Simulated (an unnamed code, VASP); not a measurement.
**Two plane-wave programs on Re**

```
Re
1.0
     2.76639    0.00000    0.00000
    -1.38319    2.39576    0.00000
     0.00000    0.00000    8.93885
Re
4
Direct
  0.00000 0.00000 0.00000
  0.33333 0.66667 0.25000
  0.00000 0.00000 0.50000
  0.66667 0.33333 0.75000
```

Alike in both runs: task single point; functional PBEsol; k mesh 9 × 9 × 2; occupations gaussian, width 0.1 eV; no spin polarisation.

```csv
,VASP,unnamed code
version,VASP 6.6.1,unnamed code
potentials or method,"VASP PAW PBE potentials, release 64 (Re)","scalar-relativistic, plane waves, PAW"
plane-wave cutoff (eV),520,420
valence electrons in the cell,28,60
```

VASP gave:

```
gap on the k mesh at the Fermi level (eV)                     : none
pressure (GPa)                                                : -6.5
traceless stress, the component that is largest in VASP (GPa) : -0.59
```

Question: Which values does the unnamed code return?

Answer: gap on the k mesh at the Fermi level (eV): none; pressure (GPa): -6.4; traceless stress, the component that is largest in VASP (GPa): -0.56.

VASP's potentials were made for PBE, not for PBEsol. A gap of «none» marks a metal or a gap that the smearing closes. With one functional, cell and mesh, what is left measures potentials, basis and numerics. VASP's potentials hold 28 valence electrons a cell and the unnamed code's 60, so a difference there can come from the potentials and not from the codes.

Neither program's run includes spin-orbit coupling.
